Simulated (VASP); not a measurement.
# MgO (Amm2) in VASP: a series of runs

Runs on MgO. Level: r2SCAN. Tasks: single point.

All numbers are computed with VASP 6.6.1; they aren't measurements. Logs are shortened: lines on timing, memory, paths and dates and some standing lists are left out, and cuts for length are marked.

### 1 The cell of the first run

It takes space group Amm2 (No. 38, orthorhombic). The conventional cell has a = 4.186 Å, b = 3.484 Å, c = 6.035 Å, α = 90.00°, β = 90.00°, γ = 90.00°. Within 2.5 Å of Mg (site symmetry mm2) lie 5 O at 1.91 to 2.24 Å. Mg (site symmetry mm2) has 5 O at 1.79 to 2.13 Å within 2.4 Å. O (site symmetry mm2) has 5 Mg at 1.79 to 2.13 Å within 2.4 Å. O (site symmetry mm2) has 5 Mg at 1.91 to 2.24 Å within 2.5 Å.

### 2 Single point, r2SCAN

POSCAR

```
MgO
1.0
    3.4841042127      0.0000000000      0.0000000000
   -1.7420521064      3.0173227576      0.0000000000
    0.0000000000      0.0000000000      4.1856875957
Mg O
2 2
Direct
    0.6666666667      0.3333333333      0.7500000000
    0.3333333333      0.6666666667      0.2500000000
    0.6293819580      0.2587639160      0.2500000000
    0.2960486247      0.5920972493      0.7500000000
```

INCAR.step1

```
SYSTEM = MgO
PREC = Accurate
ENCUT = 920
ISMEAR = 0
SIGMA = 0.05
LREAL = .FALSE.
LASPH = .TRUE.
NELM = 120
NBANDS = 24
GGA = PE
ALGO = Normal
EDIFF = 1E-5
LWAVE = .TRUE.
LCHARG = .FALSE.
GGA_COMPAT = .FALSE.
```

INCAR.step2

```
SYSTEM = MgO
PREC = Accurate
ENCUT = 920
EDIFF = 1E-6
ISMEAR = 0
SIGMA = 0.05
LREAL = .FALSE.
LASPH = .TRUE.
NELM = 120
ALGO = Normal
ISIF = 2
LWAVE = .FALSE.
LCHARG = .FALSE.
METAGGA = R2SCAN
LMIXTAU = .TRUE.
NBANDS = 24
ISTART = 1
GGA_COMPAT = .FALSE.
```

KPOINTS

```
regular mesh
0
G
  6 6 6
  0 0 0
```

Potentials or basis: VASP PAW PBE potentials, release 64 (Mg_sv, O).

Launch:

```
cat potpaw_PBE.64/Mg_sv/POTCAR potpaw_PBE.64/O/POTCAR > POTCAR
cp INCAR.step1 INCAR
mpirun -np 1 vasp_std > vasp.out
cp INCAR.step2 INCAR
mpirun -np 1 vasp_std > vasp.out
```

OUTCAR:

```text
SYSTEM = MgO
   PREC = Accurate
   ENCUT = 920
   EDIFF = 1E-6
   ISMEAR = 0
   LREAL = .FALSE.
   LASPH = .TRUE.
   NELM = 120
   ISIF = 2
   METAGGA = R2SCAN
   ISTART = 1

 ion  position               nearest neighbor table
   1  0.667  0.333  0.750-   4 1.91   4 1.91   3 2.10   3 2.10
   2  0.333  0.667  0.250-   3 1.79   4 2.10   4 2.10
   3  0.629  0.259  0.250-   2 1.79   1 2.10   1 2.10
   4  0.296  0.592  0.750-   1 1.91   1 1.91   2 2.10   2 2.10

  LATTYP: Found a hexagonal cell.
 ALAT       =     3.4841042127
 C/A-ratio  =     1.2013669340

  Lattice vectors:

 A1 = (   3.4841042127,   0.0000000000,   0.0000000000)
 A2 = (  -1.7420521064,   3.0173227576,   0.0000000000)
 A3 = (   0.0000000000,   0.0000000000,   4.1856875957)

Analysis of symmetry for initial positions (statically):
=====================================================================
 Subroutine PRICEL returns:
 Original cell was already a primitive cell.

 Routine SETGRP: Setting up the symmetry group for a
 hexagonal supercell.

 Subroutine GETGRP returns: Found  4 space group operations
 (whereof  2 operations were pure point group operations)
 out of a pool of 24 trial point group operations.

The static configuration has the point symmetry C_1h.
 The point group associated with its full space group is C_2v.

Analysis of symmetry for dynamics (positions and initial velocities):
=====================================================================
 Subroutine PRICEL returns:
 Original cell was already a primitive cell.

 Routine SETGRP: Setting up the symmetry group for a
 hexagonal supercell.

 Subroutine GETGRP returns: Found  4 space group operations
 (whereof  2 operations were pure point group operations)
 out of a pool of 24 trial point group operations.

The dynamic configuration has the point symmetry C_1h.
 The point group associated with its full space group is C_2v.

 Subroutine INISYM returns: Found  4 space group operations
 (whereof  2 operations are pure point group operations),
 and found     1 'primitive' translations

----------------------------------------------------------------------------------------

                                     Primitive cell

  volume of cell :      44.0027

  direct lattice vectors                    reciprocal lattice vectors
     3.484104213  0.000000000  0.000000000     0.287017821  0.165709816  0.000000000
    -1.742052106  3.017322758  0.000000000     0.000000000  0.331419633  0.000000000
     0.000000000  0.000000000  4.185687596     0.000000000  0.000000000  0.238909373

  length of vectors
     3.484104213  3.484104213  4.185687596     0.331419633  0.331419633  0.238909373

  position of ions in fractional coordinates (direct lattice)
     0.666666667  0.333333333  0.750000000
     0.333333333  0.666666667  0.250000000
     0.629381958  0.258763916  0.250000000
     0.296048625  0.592097249  0.750000000

  ion indices of the primitive-cell ions
   primitive index   ion index
                 1           1
                 2           2
                 3           3
                 4           4

----------------------------------------------------------------------------------------

 KPOINTS: regular mesh

Automatic generation of k-mesh.
 Grid dimensions read from file:
 generate k-points for:    6    6    6

 Generating k-lattice:

  Cartesian coordinates                     Fractional coordinates (reciprocal lattice)
     0.047836304  0.027618303  0.000000000     0.166666667  0.000000000  0.000000000
     0.000000000  0.055236605  0.000000000     0.000000000  0.166666667  0.000000000
     0.000000000  0.000000000  0.039818229     0.000000000  0.000000000  0.166666667

  Length of vectors
     0.055236605  0.055236605  0.039818229

  Shift w.r.t. Gamma in fractional coordinates (k-lattice)
     0.000000000  0.000000000  0.000000000

 Subroutine IBZKPT returns following result:
 ===========================================

 Found     52 irreducible k-points:

 Following reciprocal coordinates:
            Coordinates               Weight
  0.000000  0.000000  0.000000      1.000000
  0.166667  0.000000  0.000000      4.000000
  0.000000  0.166667  0.000000      2.000000
  0.333333  0.000000  0.000000      4.000000
  0.000000  0.333333  0.000000      2.000000
  0.500000  0.000000  0.000000      2.000000
[... 16 lines left out ...]
  0.333333  0.166667  0.166667      8.000000
 -0.166667  0.500000  0.166667      8.000000
 [... further k-points ...]
   k-points           NKPTS =     52   k-points in BZ     NKDIM =     52   number of bands    NBANDS=     24
   number of dos      NEDOS =    301   number of ions     NIONS =      4
   total plane-waves  NPLWV =  54432
   dimension x,y,z NGX =    36 NGY =   36 NGZ =   42
   dimension x,y,z NGXF=    72 NGYF=   72 NGZF=   84
   ions per type =               2   2
   NGX,Y,Z   is equivalent  to a cutoff of  17.18, 17.18, 16.68 a.u.
   NGXF,Y,Z  is equivalent  to a cutoff of  34.36, 34.36, 33.36 a.u.
 SYSTEM =  MgO
   PREC   = accura    normal or accurate (medium, high low for compatibility)
   ISTART =      1    job   : 0-new  1-cont  2-samecut
   ICHARG =      0    charge: 1-file 2-atom 10-const
   ISPIN  =      1    spin polarized calculation?
   LNONCOLLINEAR =      F non collinear calculations
   LSORBIT =      F    spin-orbit coupling
   LASPH  =      T    aspherical Exc in radial PAW
   ENCUT  =  920.0 eV  67.62 Ry    8.22 a.u.   8.62  8.62 10.35*2*pi/ulx,y,z
   NELM   =    120;   NELMIN=  2; NELMDL=  0     # of ELM steps
   EDIFF  = 0.1E-05   stopping-criterion for ELM
   LREAL  =      F    real-space projection
   EDIFFG = 0.1E-04   stopping-criterion for IOM
   NSW    =      0    number of steps for IOM
   IBRION =     -1    ionic relax: 0-MD 1-quasi-New 2-CG
   NFREE  =      0    steps in history (QN), initial steepest desc. (CG)
   ISIF   =      2    stress and relaxation
   ISYM   =      2    0-nonsym 1-usesym 2-fastsym
   POTIM  = 0.5000    time-step for ionic-motion
   TEBEG  =    0.0;   TEEND  =   0.0 temperature during run
   PSTRESS=    0.0 pullay stress
   NELECT =      32.0000    total number of electrons
   NUPDOWN=      -1.0000    fix difference up-down
   EMIN   =  10.00;   EMAX   =-10.00  energy-range for DOS
   EFERMI =   0.00;   METHOD = LEGACY
   ISMEAR =     0;   SIGMA  =   0.05  broadening in eV -4-tet -1-fermi 0-gaus
   EFERMI_NEDOS =   21; number of points for ismear=-14 and -15
   IALGO  =     38    algorithm
   IMIX   =      4    mixing-type and parameters
     AMIX     =   0.40;   BMIX     =  1.00
     AMIX_MAG =   1.60;   BMIX_MAG =  1.00
  volume/ion in A,a.u.               =      11.00        74.24
  Fermi-wavevector in a.u.,A,eV,Ry     =   1.472194  2.782042 29.488640  2.167354
  Thomas-Fermi vector in A             =   2.587238
   LORBIT       =      0    0 simple, 1 ext, 2 COOP (PROOUT), +10 PAW based schemes
   METAGGA = R2SCAN    functional components
   LHFCALC =     F    Hartree Fock is set to
   AEXX    =    0.0000 exact exchange contribution
   IVDW    =     0    specifies the selected vdW correction
   LEPSILON=     F    determine dielectric tensor
   LRPA    =     F    only Hartree local field effects (RPA)
 non-spin polarized calculation
 Gauss-broadening in eV      SIGMA  =   0.05
  energy-cutoff  :      920.00
  volume of cell :       44.00
 maximum number of plane-waves:      2811
 NGX is ok and might be reduce to    36

 number of electron      31.9999994 magnetization

 Free energy of the ion-electron system (eV)
  ---------------------------------------------------
  ext. energy  EPLUGINS =         0.00000000
  ---------------------------------------------------
  free energy    TOTEN  =       -31.55273688 eV

  energy without entropy =      -31.55273688  energy(sigma->0) =      -31.55273688

 E-fermi :   1.5975     XC(G=0): -10.9255

 val. band max:        1.3302553465   @ k =   0.0000   0.0000   0.0000
 cond. band min:       5.3853368796   @ k =   0.0000   0.0000   0.0000
 fundamental gap:      4.0550815331
 Fermi energy:         1.5974775069

 k-point     1 :       0.0000    0.0000    0.0000
  band No.  band energies     occupation
      1     -73.5248      2.00000
      2     -73.5058      2.00000
      3     -38.6922      2.00000
      4     -38.6697      2.00000
      5     -38.6657      2.00000
      6     -38.6168      2.00000
[... 16 lines left out ...]
     23      18.1776      0.00000
     24      18.3209      0.00000

 k-point     2 :       0.1667    0.0000    0.0000
  band No.  band energies     occupation
      1     -73.5242      2.00000
      2     -73.5062      2.00000
      3     -38.6945      2.00000
      4     -38.6672      2.00000
      5     -38.6652      2.00000
      6     -38.6221      2.00000
[... 16 lines left out ...]
     23      17.0726      0.00000
     24      17.5151      0.00000

 k-point     3 :       0.0000    0.1667    0.0000
  band No.  band energies     occupation
      1     -73.5243      2.00000
      2     -73.5062      2.00000
      3     -38.6956      2.00000
      4     -38.6673      2.00000
      5     -38.6651      2.00000
      6     -38.6224      2.00000
[... 16 lines left out ...]
     23      17.2658      0.00000
     24      17.4726      0.00000
[... 514 lines left out ...]
 k-point    23 :       0.3333    0.1667    0.1667
  band No.  band energies     occupation
      1     -73.5222      2.00000
      2     -73.5070      2.00000
      3     -38.7025      2.00000
      4     -38.6781      2.00000
      5     -38.6488      2.00000
      6     -38.6346      2.00000
[... 16 lines left out ...]
     23      16.6813      0.00000
     24      17.9879      0.00000

 k-point    24 :      -0.1667    0.5000    0.1667
  band No.  band energies     occupation
      1     -73.5223      2.00000
      2     -73.5069      2.00000
      3     -38.7063      2.00000
      4     -38.6744      2.00000
      5     -38.6547      2.00000
      6     -38.6302      2.00000
[... 16 lines left out ...]
     23      16.7270      0.00000
     24      18.0092      0.00000

 [... further k-points ...]

------------------------ aborting loop because EDIFF is reached ----------------------------------------

  FORCE on cell =-STRESS in cart. coord.  units (eV):
  Direction    XX          YY          ZZ          XY          YZ          ZX
  --------------------------------------------------------------------------------------
  -------------------------------------------------------------------------------------
  Total        1.3492495      3.1400148     -0.1261927     -0.0000000      0.0000000      0.0000000
  in kB       49.1273268    114.3306206     -4.5947837     -0.0000000      0.0000000      0.0000000
  external PRESSURE =      52.9543879 kB  Pullay stress =       0.0000000 kB

 VOLUME and BASIS-vectors are now :
 -----------------------------------------------------------------------------
  energy-cutoff  :      920.00
  volume of cell :       44.00
      direct lattice vectors                 reciprocal lattice vectors
     3.484104213  0.000000000  0.000000000     0.287017821  0.165709816  0.000000000
    -1.742052106  3.017322758  0.000000000     0.000000000  0.331419633  0.000000000
     0.000000000  0.000000000  4.185687596     0.000000000  0.000000000  0.238909373

 POSITION                                       TOTAL-FORCE (eV/Angst)
 -----------------------------------------------------------------------------------
      1.74205      1.00577      3.13927         0.000000     -1.529438      0.000000
     -0.00000      2.01155      1.04642         0.000000     -3.273481      0.000000
      1.74205      0.78077      1.04642        -0.000000      3.293110      0.000000
      0.00000      1.78655      3.13927        -0.000000      1.509809      0.000000
 -----------------------------------------------------------------------------------
    total drift:                                0.000001     -0.027597      0.000000

  FREE ENERGIE OF THE ION-ELECTRON SYSTEM (eV)
  ---------------------------------------------------
  free  energy   TOTEN  =       -31.5527368786 eV

  energy  without entropy=      -31.5527368786  energy(sigma->0) =      -31.55273688
```

Wall time 5.6 min (1 thread of Intel Xeon Platinum 8488C (Sapphire Rapids), shared host); peak memory 0.29 GiB.

What came out:

```
Free energy            : -31.5527 eV
Pressure               : 5.3 GPa
Largest force          : 3.293 eV/Å
Band gap on the k mesh : 4.05 eV
```

Forces in eV/Å, atoms in the order of the input:
```
Mg   0.000 -1.529  0.000
Mg   0.000 -3.273  0.000
O    0.000  3.293  0.000
O    0.000  1.510  0.000
```

Stress tensor (GPa, compression positive):
```
 4.91  0.00  0.00
 0.00 11.43  0.00
 0.00  0.00 -0.46
```

Levels at points of the mesh, in eV from the valence-band top:
| k point | band 12 | band 13 | band 14 | band 15 | band 16 | band 17 | band 18 | band 19 | band 20 | band 21 |
| --- | --- | --- | --- | --- | --- | --- | --- | --- | --- | --- |
| (0.00, 0.00, 0.00) | -1.76 | -1.71 | -0.78 | -0.78 | 0.00 | 4.05 | 10.27 | 13.12 | 13.50 | 13.61 |
| (0.50, 0.00, 0.00) | -2.35 | -2.29 | -1.93 | -1.29 | -0.51 | 7.62 | 9.90 | 10.52 | 12.99 | 14.28 |
| (0.00, 0.50, 0.00) | -2.35 | -2.35 | -1.93 | -1.27 | -0.50 | 7.63 | 10.03 | 10.64 | 13.05 | 13.98 |
| (0.00, 0.00, 0.50) | -2.40 | -1.47 | -1.40 | -1.10 | -1.05 | 7.11 | 7.12 | 13.74 | 13.79 | 13.94 |
| (0.50, 0.00, 0.50) | -3.80 | -1.63 | -1.45 | -0.79 | -0.75 | 7.94 | 8.06 | 12.76 | 13.11 | 15.00 |
| (0.00, 0.50, 0.50) | -3.77 | -1.73 | -1.32 | -0.82 | -0.74 | 7.87 | 8.15 | 12.61 | 13.32 | 15.17 |

Caveat: the cell differs from its parent crystal (all O atoms moved +0.225 Å, as atom 3 towards its neighbour atom 2 (Mg) at 2.012 Å); the stress differs along the axes, from -0 to 11 GPa; the PAW data sets were made with another functional, which shifts forces and pressure a little.

### 3 Single point, r2SCAN

Changes to POSCAR since step 2:

```diff
@@ -10,3 +10,3 @@
     0.3333333333      0.6666666667      0.2500000000
-    0.6293819580      0.2587639160      0.2500000000
-    0.2960486247      0.5920972493      0.7500000000
+    0.6355960761      0.2711921522      0.2500000000
+    0.3022627428      0.6045254855      0.7500000000
```

INCAR.step1

```
SYSTEM = MgO
PREC     = Accurate       ! precision mode
ENCUT    = 920            ! plane-wave cutoff, eV
ISMEAR   = 0              ! smearing method
SIGMA    = 0.05           ! smearing width, eV
LREAL    = .False.        ! projectors in reciprocal space
LASPH    = .True.         ! aspherical terms in the spheres
NELM     = 120            ! most SCF steps
NBANDS   = 24             ! bands
GGA      = PE             ! functional
ALGO     = Normal         ! electronic algorithm
EDIFF    = 1E-5           ! SCF threshold, eV
LWAVE    = .True.         ! write WAVECAR
LCHARG   = .False.        ! write CHGCAR
GGA_COMPAT= .False.
```

INCAR.step2

```
SYSTEM = MgO
PREC     = Accurate       ! precision mode
ENCUT    = 920            ! plane-wave cutoff, eV
EDIFF    = 1E-6           ! SCF threshold, eV
ISMEAR   = 0              ! smearing method
SIGMA    = 0.05           ! smearing width, eV
LREAL    = .False.        ! projectors in reciprocal space
LASPH    = .True.         ! aspherical terms in the spheres
NELM     = 120            ! most SCF steps
ALGO     = Normal         ! electronic algorithm
ISIF     = 2              ! what is computed and relaxed
LWAVE    = .False.        ! write WAVECAR
LCHARG   = .True.         ! write CHGCAR
METAGGA  = R2SCAN         ! meta-GGA
LMIXTAU  = .True.       
LELF     = .True.         ! ELF
LVHAR    = .True.       
NBANDS   = 24             ! bands
ISTART   = 1            
GGA_COMPAT= .False.
```

KPOINTS

```
regular mesh
0
Gamma
  6 6 6
  0 0 0
```

Potentials or basis: VASP PAW PBE potentials, release 64 (Mg_sv, O).

Launch:

```
cat potpaw_PBE.64/Mg_sv/POTCAR potpaw_PBE.64/O/POTCAR > POTCAR
cp INCAR.step1 INCAR
mpirun -np 1 vasp_std > vasp.out
cp INCAR.step2 INCAR
mpirun -np 1 vasp_std > vasp.out
```

Wall time 6.9 min (1 thread of AMD EPYC 7R43 (Zen 3), shared host); peak memory 0.26 GiB.

Results (log left out):

```
Free energy            : -31.7146 eV
Pressure               : 3.8 GPa
Largest force          : 2.522 eV/Å
Band gap on the k mesh : 4.07 eV
```

Forces on the atoms (eV/Å):
```
Mg   0.000 -1.337  0.000
Mg   0.000 -2.508  0.000
O    0.000  2.522  0.000
O    0.000  1.324  0.000
```

Stress tensor (GPa, compression positive):
```
 3.60  0.00  0.00
 0.00  7.96  0.00
 0.00  0.00 -0.18
```

Levels at points of the mesh, in eV from the valence-band top:
```tsv
k point	band 12	band 13	band 14	band 15	band 16	band 17	band 18	band 19	band 20	band 21
(0.00, 0.00, 0.00)	-1.76	-1.73	-0.80	-0.80	0.00	4.07	10.32	13.14	13.51	13.58
(0.50, 0.00, 0.00)	-2.36	-2.31	-1.94	-1.29	-0.52	7.64	9.95	10.55	13.09	14.19
(0.00, 0.50, 0.00)	-2.36	-2.36	-1.94	-1.28	-0.51	7.64	10.04	10.63	13.13	13.98
(0.00, 0.00, 0.50)	-2.40	-1.46	-1.40	-1.14	-1.10	7.12	7.13	13.77	13.81	13.94
(0.50, 0.00, 0.50)	-3.82	-1.62	-1.47	-0.80	-0.77	7.96	8.06	12.82	13.12	15.05
(0.00, 0.50, 0.50)	-3.79	-1.71	-1.36	-0.83	-0.76	7.91	8.13	12.69	13.29	15.18
```

Caveat: the cell differs from its parent crystal (all O atoms moved +0.188 Å, as atom 3 towards its neighbour atom 2 (Mg) at 2.012 Å); the stress differs along the axes, from -0 to 8 GPa; the PAW data sets were made with another functional, which shifts forces and pressure a little.
